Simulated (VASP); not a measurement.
# NaF (P6_3/mmc) in VASP: further runs, part 2 of 2

VASP 6.6.1. The steps go on from the part before.

## Step 4: Single point, r2SCAN

This run uses another cell than the first one, of 14.74 Å³/atom.

POSCAR reads:

```
NaF
1.0
    3.8680646607      0.0000000000      0.0000000000
   -1.9340323304      3.3498422596      0.0000000000
    0.0000000000      0.0000000000      4.5513806589
Na F
2 2
Direct
    0.3333333333      0.6666666667     -0.0625000000
    0.6666666667      0.3333333333      0.4375000000
    0.3333333333      0.6666666667      0.4375000000
    0.6666666667      0.3333333333      0.9375000000
```

INCAR.step1 reads:

```
PREC     = Accurate       # precision mode
ENCUT    = 520            # plane-wave cutoff, eV
ISMEAR   = 0              # smearing method
SIGMA    = 0.01           # smearing width, eV
LREAL    = F              # projectors in reciprocal space
LASPH    = T              # aspherical terms in the spheres
NELM     = 80             # most SCF steps
NBANDS   = 22             # bands
GGA      = PE             # functional
ALGO     = Normal         # electronic algorithm
EDIFF    = 1E-4           # SCF threshold, eV
LWAVE    = T              # write WAVECAR
LCHARG   = F              # write CHGCAR
```

INCAR.step2 reads:

```
PREC     = Accurate       # precision mode
ENCUT    = 520            # plane-wave cutoff, eV
EDIFF    = 1E-7           # SCF threshold, eV
ISMEAR   = 0              # smearing method
SIGMA    = 0.01           # smearing width, eV
LREAL    = F              # projectors in reciprocal space
LASPH    = T              # aspherical terms in the spheres
NELM     = 80             # most SCF steps
ALGO     = Normal         # electronic algorithm
ISIF     = 2              # what is computed and relaxed
LWAVE    = F              # write WAVECAR
LCHARG   = F              # write CHGCAR
METAGGA  = R2SCAN         # meta-GGA
LMIXTAU  = T            
NBANDS   = 22             # bands
ISTART   = 1
```

KPOINTS reads:

```
Automatic mesh
0
Gamma
  6 6 6
```

On the command line:

```bash
cat potpaw_PBE.64/Na_pv/POTCAR potpaw_PBE.64/F/POTCAR > POTCAR
cp INCAR.step1 INCAR
mpirun -np 1 vasp_std > vasp.out
cp INCAR.step2 INCAR
mpirun -np 1 vasp_std > vasp.out
```

It took 84 s on 1 thread of Intel Xeon 6975P-C (Granite Rapids), shared host; peak memory 0.18 GiB.

It converged, with:

```yaml
Free_energy: -24.9416 eV
Pressure: -0.5 GPa
Band_gap_on_the_k_mesh: 6.35 eV
```

Levels at points of the mesh, in eV from the valence-band top:
```tsv
k point	band 12	band 13	band 14	band 15	band 16	band 17
(0.00, 0.00, 0.00)	-0.31	-0.31	0.00	6.35	13.68	13.83
(0.50, 0.00, 0.00)	-0.60	-0.36	-0.18	9.32	11.44	13.44
(0.00, 0.00, 0.50)	-0.46	-0.46	-0.46	8.65	8.65	17.43
(0.50, 0.00, 0.50)	-0.48	-0.27	-0.27	10.43	10.43	13.50
```

Caveat: the structure was generated, so it needn't be the stable form of NaF; the PAW data sets were made with another functional, which shifts forces and pressure a little. A k mesh can miss the band edges.

## Step 5: Single point, r2SCAN (15.19 Å³/atom)

This run uses another cell than the first one, of 15.19 Å³/atom.

POSCAR reads:

```
NaF
1.0
    3.9063648214      0.0000000000      0.0000000000
   -1.9531824107      3.3830111718      0.0000000000
    0.0000000000      0.0000000000      4.5964467646
Na F
2 2
Direct
    0.3333333333      0.6666666667     -0.0625000000
    0.6666666667      0.3333333333      0.4375000000
    0.3333333333      0.6666666667      0.4375000000
    0.6666666667      0.3333333333      0.9375000000
```

INCAR.step1 reads:

```
ALGO = Normal
EDIFF = 1E-4
ENCUT = 520
GGA = PE
ISMEAR = 0
LASPH = T
LCHARG = F
LREAL = F
LWAVE = T
NBANDS = 22
NELM = 60
PREC = Accurate
SIGMA = 0.01
```

INCAR.step2 reads:

```
ALGO = Normal
EDIFF = 1E-7
ENCUT = 520
ISIF = 2
ISMEAR = 0
ISTART = 1
LASPH = T
LCHARG = F
LMIXTAU = T
LREAL = F
LWAVE = F
METAGGA = R2SCAN
NBANDS = 22
NELM = 60
PREC = Accurate
SIGMA = 0.01
```

KPOINTS reads:

```
k-points
0
Gamma
  6 6 6
```

On the command line:

```bash
cat potpaw_PBE.64/Na_pv/POTCAR potpaw_PBE.64/F/POTCAR > POTCAR
cp INCAR.step1 INCAR
mpirun -np 1 vasp_std > vasp.out
cp INCAR.step2 INCAR
mpirun -np 1 vasp_std > vasp.out
```

Wall time 86 s (1 thread of Intel Xeon 6975P-C (Granite Rapids), shared host); peak memory 0.19 GiB.

It converged, with:

```yaml
Free_energy: -24.9309 eV
Pressure: -1.7 GPa
Band_gap_on_the_k_mesh: 6.26 eV
```

Stress tensor (GPa, compression positive):
```
-1.58  0.00  0.00
 0.00 -1.58  0.00
 0.00  0.00 -1.81
```

Levels at points of the mesh, in eV from the valence-band top:
| k point | band 10 | band 11 | band 12 | band 13 | band 14 | band 15 | band 16 | band 17 | band 18 | band 19 |
| --- | --- | --- | --- | --- | --- | --- | --- | --- | --- | --- |
| (0.00, 0.00, 0.00) | -0.58 | -0.58 | -0.29 | -0.29 | 0.00 | 6.26 | 13.47 | 13.61 | 16.20 | 16.20 |
| (0.50, 0.00, 0.00) | -0.72 | -0.68 | -0.57 | -0.34 | -0.17 | 9.21 | 11.20 | 13.31 | 15.89 | 16.08 |
| (0.00, 0.00, 0.50) | -0.78 | -0.44 | -0.44 | -0.44 | -0.44 | 8.51 | 8.51 | 17.20 | 17.20 | 17.20 |
| (0.50, 0.00, 0.50) | -1.21 | -0.46 | -0.46 | -0.25 | -0.25 | 10.32 | 10.32 | 13.24 | 13.24 | 16.58 |

Caveat: the structure was generated, so it needn't be the stable form of NaF; the PAW data sets were made with another functional, which shifts forces and pressure a little.

## Step 6: Single point, r2SCAN (15.63 Å³/atom)

This run uses another cell than the first one, of 15.63 Å³/atom.

POSCAR reads:

```
NaF
1.0
    3.9439283260      0.0000000000      0.0000000000
   -1.9719641630      3.4155421210      0.0000000000
    0.0000000000      0.0000000000      4.6406460795
Na F
2 2
Direct
    0.3333333333      0.6666666667     -0.0625000000
    0.6666666667      0.3333333333      0.4375000000
    0.3333333333      0.6666666667      0.4375000000
    0.6666666667      0.3333333333      0.9375000000
```

INCAR.step1 reads:

```
ALGO = Normal
EDIFF = 1E-4
ENCUT = 520
GGA = PE
ISMEAR = 0
LASPH = True
LCHARG = False
LREAL = False
LWAVE = True
NBANDS = 22
NELM = 60
PREC = Accurate
SIGMA = 0.01
```

INCAR.step2 reads:

```
ALGO = Normal
EDIFF = 1E-6
ENCUT = 520
ISIF = 2
ISMEAR = 0
ISTART = 1
LASPH = True
LCHARG = False
LMIXTAU = True
LREAL = False
LWAVE = False
METAGGA = R2SCAN
NBANDS = 22
NELM = 60
PREC = Accurate
SIGMA = 0.01
```

KPOINTS is that of step 5.

Potentials or basis: VASP PAW PBE potentials, release 64 (Na_pv, F).

On the command line:

```bash
cat potpaw_PBE.64/Na_pv/POTCAR potpaw_PBE.64/F/POTCAR > POTCAR
cp INCAR.step1 INCAR
mpirun -np 1 vasp_std > vasp.out
cp INCAR.step2 INCAR
mpirun -np 1 vasp_std > vasp.out
```

Run time: 79 s. Hardware: 1 thread of Intel Xeon 6975P-C (Granite Rapids), shared host; peak memory 0.18 GiB.

The run converged. Its results:

```yaml
Free_energy: -24.9087 eV
Pressure: -2.6 GPa
Band_gap_on_the_k_mesh: 6.17 eV
```

Stress tensor (GPa, compression positive):
```
-2.48  0.00  0.00
 0.00 -2.48  0.00
 0.00  0.00 -2.87
```

Levels at points of the mesh, in eV from the valence-band top:
```tsv
k point	band 12	band 13	band 14	band 15	band 16	band 17
(0.00, 0.00, 0.00)	-0.27	-0.27	0.00	6.17	13.27	13.40
(0.50, 0.00, 0.00)	-0.55	-0.33	-0.16	9.11	10.98	13.18
(0.00, 0.00, 0.50)	-0.42	-0.42	-0.42	8.39	8.39	16.98
(0.50, 0.00, 0.50)	-0.44	-0.24	-0.24	10.21	10.21	12.98
```

Caveat: the structure was generated, so it needn't be the stable form of NaF; the PAW data sets were made with another functional, which shifts forces and pressure a little.

## Step 7: Overview

```csv
cell,gap on the mesh (eV),pressure (GPa)
"a = 3.789, b = 3.789, c = 4.458 Å, angles 90.0, 90.0, 120.0°, 4 atoms",6.55,2.7
"a = 3.829, b = 3.829, c = 4.505 Å, angles 90.0, 90.0, 120.0°, 4 atoms",6.45,1.0
"a = 3.868, b = 3.868, c = 4.551 Å, angles 90.0, 90.0, 120.0°, 4 atoms",6.35,-0.5
"a = 3.906, b = 3.906, c = 4.596 Å, angles 90.0, 90.0, 120.0°, 4 atoms",6.26,-1.7
"a = 3.944, b = 3.944, c = 4.641 Å, angles 90.0, 90.0, 120.0°, 4 atoms",6.17,-2.6
```

Alike in all rows: task single point; level r2SCAN; potentials or basis VASP PAW PBE potentials, release 64 (Na_pv, F); no spin polarisation; k mesh 6 × 6 × 6; cutoff (eV) 520; smearing gaussian 0.01 eV.

Caveats: the structure was generated, so it needn't be the stable form of NaF; the PAW data sets were made with another functional, which shifts forces and pressure a little.

Total energies depend on the potentials used, so only differences within one code and one set of settings carry meaning.
